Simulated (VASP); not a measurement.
# Al (P6_3/mmc) in VASP: further runs

The runs below take Al through single point, with PBEsol.

Everything below comes from runs of VASP 6.6.1. Logs are shortened: lines on timing, memory, paths and dates and some standing lists are left out, and cuts for length are marked.

### Step 1. The cell of the first run

The structure is hexagonal, space group P6_3/mmc (No. 194). The conventional cell has a = 3.009 Å, b = 3.009 Å, c = 4.638 Å, α = 90.00°, β = 90.00°, γ = 120.00°. Within 3.8 Å of Al (site symmetry -6m2) lie 12 Al at 2.90 to 3.01 Å.

This isn't the form of Al at room conditions, which is fcc.

### Step 2. Single point, PBEsol

File INCAR:

```
ALGO = Fast
EDIFF = 1E-7
ENCUT = 520
GGA = PS
ISIF = 2
ISMEAR = 0
LASPH = T
LCHARG = F
LREAL = F
LWAVE = F
NBANDS = 10
NELM = 100
PREC = Accurate
SIGMA = 0.15
```

File KPOINTS:

```
k-points
0
Gamma
  18 18 10
```

File POSCAR:

```
Al
1.0
    3.0093000000      0.0000000000      0.0000000000
   -1.5046500000      2.6061302476      0.0000000000
    0.0000000000      0.0000000000      4.6382883863
Al
2
Direct
    0.6666666667      0.3333333333      0.7500000000
    0.3333333333      0.6666666667      0.2500000000
```

Potentials or basis: VASP PAW PBE potentials, release 64 (Al).

On the command line:

```
$ cat potpaw_PBE.64/Al/POTCAR > POTCAR
$ mpirun -np 1 vasp_std > vasp.out
```

OUTCAR:

```text
EDIFF = 1E-7
   ENCUT = 520
   GGA = PS
   ISIF = 2
   ISMEAR = 0
   LASPH = T
   LREAL = F
   NELM = 100
   PREC = Accurate

 ion  position               nearest neighbor table
   1  0.667  0.333  0.750-   2 2.90   2 2.90   2 2.90   2 2.90   2 2.90   2 2.90
   2  0.333  0.667  0.250-   1 2.90   1 2.90   1 2.90   1 2.90   1 2.90   1 2.90

  LATTYP: Found a hexagonal cell.
 ALAT       =     3.0093000000
 C/A-ratio  =     1.5413180428

  Lattice vectors:

 A1 = (   3.0093000000,   0.0000000000,   0.0000000000)
 A2 = (  -1.5046500000,   2.6061302476,   0.0000000000)
 A3 = (   0.0000000000,   0.0000000000,   4.6382883863)

Analysis of symmetry for initial positions (statically):
=====================================================================
 Subroutine PRICEL returns:
 Original cell was already a primitive cell.

 Routine SETGRP: Setting up the symmetry group for a
 hexagonal supercell.

 Subroutine GETGRP returns: Found 24 space group operations
 (whereof 12 operations were pure point group operations)
 out of a pool of 24 trial point group operations.

The static configuration has the point symmetry D_3d.
 The point group associated with its full space group is D_6h.

Analysis of symmetry for dynamics (positions and initial velocities):
=====================================================================
 Subroutine PRICEL returns:
 Original cell was already a primitive cell.

 Routine SETGRP: Setting up the symmetry group for a
 hexagonal supercell.

 Subroutine GETGRP returns: Found 24 space group operations
 (whereof 12 operations were pure point group operations)
 out of a pool of 24 trial point group operations.

The dynamic configuration has the point symmetry D_3d.
 The point group associated with its full space group is D_6h.

 Subroutine INISYM returns: Found 24 space group operations
 (whereof 12 operations are pure point group operations),
 and found     1 'primitive' translations

----------------------------------------------------------------------------------------

                                     Primitive cell

  volume of cell :      36.3764

  direct lattice vectors                    reciprocal lattice vectors
     3.009300000  0.000000000  0.000000000     0.332303193  0.191855338  0.000000000
    -1.504650000  2.606130248  0.000000000     0.000000000  0.383710676  0.000000000
     0.000000000  0.000000000  4.638288386     0.000000000  0.000000000  0.215596771

  length of vectors
     3.009300000  3.009300000  4.638288386     0.383710676  0.383710676  0.215596771

  position of ions in fractional coordinates (direct lattice)
     0.666666667  0.333333333  0.750000000
     0.333333333  0.666666667  0.250000000

  ion indices of the primitive-cell ions
   primitive index   ion index
                 1           1
                 2           2

----------------------------------------------------------------------------------------

 KPOINTS: k-points

Automatic generation of k-mesh.
 Grid dimensions read from file:
 generate k-points for:   18   18   10

 Generating k-lattice:

  Cartesian coordinates                     Fractional coordinates (reciprocal lattice)
     0.018461289  0.010658630  0.000000000     0.055555556  0.000000000  0.000000000
     0.000000000  0.021317260  0.000000000     0.000000000  0.055555556  0.000000000
     0.000000000  0.000000000  0.021559677     0.000000000  0.000000000  0.100000000

  Length of vectors
     0.021317260  0.021317260  0.021559677

  Shift w.r.t. Gamma in fractional coordinates (k-lattice)
     0.000000000  0.000000000  0.000000000

 Subroutine IBZKPT returns following result:
 ===========================================

 Found    222 irreducible k-points:

 Following reciprocal coordinates:
            Coordinates               Weight
  0.000000  0.000000  0.000000      1.000000
  0.055556  0.000000  0.000000      6.000000
  0.111111  0.000000  0.000000      6.000000
  0.166667 -0.000000  0.000000      6.000000
  0.222222  0.000000  0.000000      6.000000
  0.277778  0.000000  0.000000      6.000000
[... 16 lines left out ...]
  0.333333  0.111111  0.000000     12.000000
  0.388889  0.111111  0.000000     12.000000
 [... further k-points ...]
   k-points           NKPTS =    222   k-points in BZ     NKDIM =    222   number of bands    NBANDS=     10
   number of dos      NEDOS =    301   number of ions     NIONS =      2
   total plane-waves  NPLWV =  20736
   dimension x,y,z NGX =    24 NGY =   24 NGZ =   36
   dimension x,y,z NGXF=    48 NGYF=   48 NGZF=   72
   ions per type =               2
   NGX,Y,Z   is equivalent  to a cutoff of  13.26, 13.26, 12.90 a.u.
   NGXF,Y,Z  is equivalent  to a cutoff of  26.52, 26.52, 25.81 a.u.
 SYSTEM =  unknown system
   PREC   = accura    normal or accurate (medium, high low for compatibility)
   ISTART =      0    job   : 0-new  1-cont  2-samecut
   ICHARG =      2    charge: 1-file 2-atom 10-const
   ISPIN  =      1    spin polarized calculation?
   LNONCOLLINEAR =      F non collinear calculations
   LSORBIT =      F    spin-orbit coupling
   LASPH  =      T    aspherical Exc in radial PAW
   ENCUT  =  520.0 eV  38.22 Ry    6.18 a.u.   5.60  5.60  8.62*2*pi/ulx,y,z
   NELM   =    100;   NELMIN=  2; NELMDL= -5     # of ELM steps
   EDIFF  = 0.1E-06   stopping-criterion for ELM
   LREAL  =      F    real-space projection
   EDIFFG = 0.1E-05   stopping-criterion for IOM
   NSW    =      0    number of steps for IOM
   IBRION =     -1    ionic relax: 0-MD 1-quasi-New 2-CG
   NFREE  =      0    steps in history (QN), initial steepest desc. (CG)
   ISIF   =      2    stress and relaxation
   ISYM   =      2    0-nonsym 1-usesym 2-fastsym
   POTIM  = 0.5000    time-step for ionic-motion
   TEBEG  =    0.0;   TEEND  =   0.0 temperature during run
   PSTRESS=    0.0 pullay stress
   NELECT =       6.0000    total number of electrons
   NUPDOWN=      -1.0000    fix difference up-down
   EMIN   =  10.00;   EMAX   =-10.00  energy-range for DOS
   EFERMI =   0.00;   METHOD = LEGACY
   ISMEAR =     0;   SIGMA  =   0.15  broadening in eV -4-tet -1-fermi 0-gaus
   EFERMI_NEDOS =   21; number of points for ismear=-14 and -15
   IALGO  =     68    algorithm
   IMIX   =      4    mixing-type and parameters
     AMIX     =   0.40;   BMIX     =  1.00
     AMIX_MAG =   1.60;   BMIX_MAG =  1.00
  volume/ion in A,a.u.               =      18.19       122.74
  Fermi-wavevector in a.u.,A,eV,Ry     =   0.897812  1.696619 10.967202  0.806067
  Thomas-Fermi vector in A             =   2.020443
   LORBIT       =      0    0 simple, 1 ext, 2 COOP (PROOUT), +10 PAW based schemes
   GGA     = PS    functional components
   LHFCALC =     F    Hartree Fock is set to
   AEXX    =    0.0000 exact exchange contribution
   IVDW    =     0    specifies the selected vdW correction
   LEPSILON=     F    determine dielectric tensor
   LRPA    =     F    only Hartree local field effects (RPA)
 non-spin polarized calculation
 RMM-DIIS sequential band-by-band and
 Gauss-broadening in eV      SIGMA  =   0.15
  energy-cutoff  :      520.00
  volume of cell :       36.38
 maximum number of plane-waves:      1008
 NGX is ok and might be reduce to    24
   NGX = 11   NGY = 11   NGZ = 17

 number of electron       6.0000000 magnetization

 Free energy of the ion-electron system (eV)
  ---------------------------------------------------
  ext. energy  EPLUGINS =         0.00000000
  ---------------------------------------------------
  free energy    TOTEN  =        -8.02174579 eV

  energy without entropy =       -8.01062006  energy(sigma->0) =       -8.01618292

 E-fermi :   6.9438     XC(G=0):  -9.9064

 val. band max:        6.9394710968   @ k =   0.3333   0.1667   0.0000
 cond. band min:       6.9470678912   @ k =   0.2778   0.0556   0.2000
 fundamental gap:      0.0075967944
 Fermi energy:         6.9437941618

 k-point     1 :       0.0000    0.0000    0.0000
  band No.  band energies     occupation
      1      -3.5072      2.00000
      2       3.0604      2.00000
      3       3.4084      2.00000
      4      15.8529      0.00000
      5      15.8529      0.00000
      6      16.6975      0.00000
      7      16.6975      0.00000
      8      18.9289      0.00000
      9      19.2163      0.00000
     10      21.3473      0.00000

 k-point     2 :       0.0556    0.0000    0.0000
  band No.  band energies     occupation
      1      -3.4401      2.00000
      2       3.1227      2.00000
      3       3.4746      2.00000
      4      14.6630      0.00000
      5      15.1913      0.00000
      6      16.5811      0.00000
      7      17.4745      0.00000
      8      19.5419      0.00000
      9      19.8649      0.00000
     10      20.2768      0.00000

 k-point     3 :       0.1111    0.0000    0.0000
  band No.  band energies     occupation
      1      -3.2388      2.00000
      2       3.3097      2.00000
      3       3.6726      2.00000
      4      12.8422      0.00000
      5      14.3457      0.00000
      6      15.9281      0.00000
      7      18.6523      0.00000
      8      18.6775      0.00000
      9      18.8616      0.00000
     10      20.0530      0.00000

 k-point     4 :       0.1667   -0.0000    0.0000
  band No.  band energies     occupation
      1      -2.9038      2.00000
      2       3.6211      2.00000
      3       4.0004      2.00000
      4      11.0000      0.00000
      5      13.5931      0.00000
      6      15.1824      0.00000
      7      16.9610      0.00000
      8      17.3055      0.00000
      9      19.2399      0.00000
     10      19.8053      0.00000
[... 222 lines left out ...]
 k-point    22 :       0.2778    0.1111    0.0000
  band No.  band energies     occupation
      1      -0.9106      2.00000
      2       5.4811      2.00000
      3       5.6597      2.00000
      4       6.4317      2.00000
      5       9.5184      0.00000
      6      12.2530      0.00000
      7      12.8155      0.00000
      8      15.9102      0.00000
      9      15.9663      0.00000
     10      16.4088      0.00000

 k-point    23 :       0.3333    0.1111    0.0000
  band No.  band energies     occupation
      1      -0.0565      2.00000
      2       4.5897      2.00000
      3       6.2757      2.00000
      4       6.8580      1.58139
      5       9.1986      0.00000
      6      10.8702      0.00000
      7      11.4659      0.00000
      8      15.5677      0.00000
      9      15.6849      0.00000
     10      16.1174      0.00000

 k-point    24 :       0.3889    0.1111    0.0000
  band No.  band energies     occupation
      1       0.9175      2.00000
      2       3.2794      2.00000
      3       7.1586      0.04286
      4       7.7347      0.00000
      5       8.9733      0.00000
      6       9.6289      0.00000
      7      10.2722      0.00000
      8      15.3653      0.00000
      9      15.5155      0.00000
     10      15.9406      0.00000

 [... further k-points ...]

------------------------ aborting loop because EDIFF is reached ----------------------------------------

  FORCE on cell =-STRESS in cart. coord.  units (eV):
  Direction    XX          YY          ZZ          XY          YZ          ZX
  --------------------------------------------------------------------------------------
  -------------------------------------------------------------------------------------
  Total       -1.6702848     -1.6702848     -1.0278128     -0.0000000      0.0000000      0.0000000
  in kB      -73.5667831    -73.5667831    -45.2694522     -0.0000000      0.0000000      0.0000000
  external PRESSURE =     -64.1343395 kB  Pullay stress =       0.0000000 kB

 VOLUME and BASIS-vectors are now :
 -----------------------------------------------------------------------------
  energy-cutoff  :      520.00
  volume of cell :       36.38
      direct lattice vectors                 reciprocal lattice vectors
     3.009300000  0.000000000  0.000000000     0.332303193  0.191855338  0.000000000
    -1.504650000  2.606130248  0.000000000     0.000000000  0.383710676  0.000000000
     0.000000000  0.000000000  4.638288386     0.000000000  0.000000000  0.215596771

 POSITION                                       TOTAL-FORCE (eV/Angst)
 -----------------------------------------------------------------------------------
      1.50465      0.86871      3.47872        -0.000000      0.000000      0.000000
     -0.00000      1.73742      1.15957         0.000000      0.000000      0.000000
 -----------------------------------------------------------------------------------
    total drift:                                0.000000      0.000000     -0.000000

  FREE ENERGIE OF THE ION-ELECTRON SYSTEM (eV)
  ---------------------------------------------------
  free  energy   TOTEN  =        -8.0217457904 eV

  energy  without entropy=       -8.0106200560  energy(sigma->0) =       -8.01618292
```

Wall time 23 s (1 thread of Intel Xeon 6975P-C (Granite Rapids), shared host); peak memory 0.19 GiB.

Results:

```
Free energy            : -8.0217 eV
Pressure               : -6.4 GPa
Band gap on the k mesh : zero (bands 3 and 4 overlap by 7.93 eV)
```

Caveat: the cell stands under tension; the PAW data sets were made with another functional, which shifts forces and pressure a little.

### Step 3. Single point, PBEsol

This run uses another cell than the first one, of 18.38 Å³/atom.

INCAR: that of step 2 with these lines changed.

```diff
@@ -1,3 +1,3 @@
-ALGO = Fast
-EDIFF = 1E-7
+ALGO = Normal
+EDIFF = 1E-6
 ENCUT = 520
```

KPOINTS is that of step 2.

File POSCAR:

```
Al
1.0
    3.0492000000      0.0000000000      0.0000000000
   -1.5246000000      2.6406846612      0.0000000000
    0.0000000000      0.0000000000      4.5641000000
Al
2
Direct
    0.6666666667      0.3333333333      0.7500000000
    0.3333333333      0.6666666667      0.2500000000
```

Potentials or basis: VASP PAW PBE potentials, release 64 (Al).

On the command line:

```
$ cat potpaw_PBE.64/Al/POTCAR > POTCAR
$ mpirun -np 1 vasp_std > vasp.out
```

Wall time 16 s (1 thread of Intel Xeon 6975P-C (Granite Rapids), shared host); peak memory 0.19 GiB.

The run converged. Its results:

```
Free energy            : -7.9923 eV
Pressure               : -6.6 GPa
Band gap on the k mesh : zero (bands 3 and 4 overlap by 8.28 eV)
```

Stress tensor (GPa, compression positive):
```
-7.80  0.00  0.00
 0.00 -7.80  0.00
 0.00  0.00 -4.22
```

Levels at points of the mesh, in eV from the Fermi level:
```
           k point  band 1  band 2  band 3  band 4  band 5  band 6  band 7
(0.00, 0.00, 0.00)  -10.39   -3.69   -3.18    8.40    8.40    9.35    9.35
(0.50, 0.00, 0.00)   -5.41   -4.94    0.72    1.78    1.81    2.12    4.19
(0.00, 0.00, 0.50)   -8.63   -8.63    4.84    4.84    9.88    9.88    9.88
(0.50, 0.00, 0.50)   -3.75   -3.75   -3.16   -3.16    5.74    5.74    7.14
```

Caveat: the cell stands under tension; the PAW data sets were made with another functional, which shifts forces and pressure a little.
